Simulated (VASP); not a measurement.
A run of VASP 6.6.1 is set up as follows.

Contents of INCAR:

```
PREC = Accurate ; ENCUT = 520
EDIFF = 1E-6 ; ISMEAR = -1
SIGMA = 0.01 ; LREAL = F
LASPH = T ; NELM = 120
ALGO = Normal ; ISIF = 2
LWAVE = F ; LCHARG = T
LELF = T ; LVHAR = T
NELECT = 126.0 ; NBANDS = 78
GGA_COMPAT = F
```

KPOINTS

```
Automatic mesh
0
Gamma
  1 1 1
  0.25 0.25 0.25
```

Contents of POSCAR:

```
MgSi6O16
1.0
    0.0000000000      5.0813926900      7.0944098900
    5.0813926900      0.0000000000      7.0944098900
    5.0813926900      5.0813926900      0.0000000000
Si Mg O
6 1 16
Direct
    0.2707295800      0.2551095900      0.4700515400
    0.7588047100      0.7168585100      1.0153457100
    0.5914140200      0.1382461700      0.6617672200
    0.3560473900      0.8663349900      0.4179069300
    0.8798269100      0.3653274100      0.8588851200
   -0.0211454100      0.0216871100      0.2528375400
    0.2620706800      0.5290151900     -0.0315271600
    0.0675241100      0.3673413600      0.6572381300
    0.5723093500      0.7816449100      0.2320021000
    0.4246890800      0.3426416900      0.7552425600
    0.9734585200      0.8824926400      0.1687943900
    0.4751406000      0.0906559000      0.5820605600
    0.9872789000      0.5778739000      1.0496967500
    0.1914371700      0.8786608600      0.3467851900
    0.7593422600      0.3145687000      0.8154925500
   -0.0139109800      0.2103926900      0.0723608400
    0.4018687600      0.7212400600      0.6427959600
    0.2498399300      0.1088176800      0.4071562900
    0.7284001400      0.6006125800      0.9165717800
    0.1887785800      0.8136298100      0.8969039700
    0.7793318200      0.1253199600      0.4527010000
    0.3074332600      0.3998458200      0.2635307500
    0.7059746200      0.9329738600      0.8432000100
```

Potentials or basis: VASP PAW LDA potentials, release 64 (Si, Mg, O).

Run with:

```sh
$ cat potpaw_LDA.64/Si/POTCAR potpaw_LDA.64/Mg/POTCAR potpaw_LDA.64/O/POTCAR > POTCAR
$ mpirun -np 1 vasp_std > vasp.out
```

Task: What does it give for the largest force?

Result: 0.457 eV/Å.

Forces in eV/Å, atoms in the order of the input:
```
Si  -0.034 -0.004 -0.062
Si  -0.013 -0.059  0.012
Si  -0.044  0.065 -0.036
Si  -0.019 -0.125  0.015
Si   0.078  0.035  0.097
Si   0.027  0.085  0.099
Mg   0.082 -0.043 -0.068
O   -0.183  0.087 -0.213
O    0.001 -0.133 -0.041
O   -0.196  0.164 -0.038
O   -0.038  0.088  0.425
O    0.291 -0.205  0.276
O    0.050 -0.240  0.064
O    0.213 -0.144  0.233
O    0.153  0.195  0.283
O   -0.071 -0.221 -0.301
O    0.192 -0.270 -0.034
O   -0.036  0.352  0.058
O   -0.113  0.409  0.169
O   -0.137  0.085 -0.201
O   -0.176  0.049 -0.203
O   -0.009 -0.019 -0.338
O   -0.017 -0.151 -0.197
```

Caveat: the cell carries a net charge on a neutralising background, which shifts energy and pressure.

Time and hardware: the LDA single point behind this (23 atoms in its input) took 4.4 min of wall time on one MPI rank of Intel Xeon (Emerald Rapids). The host was shared, so the time is rough.
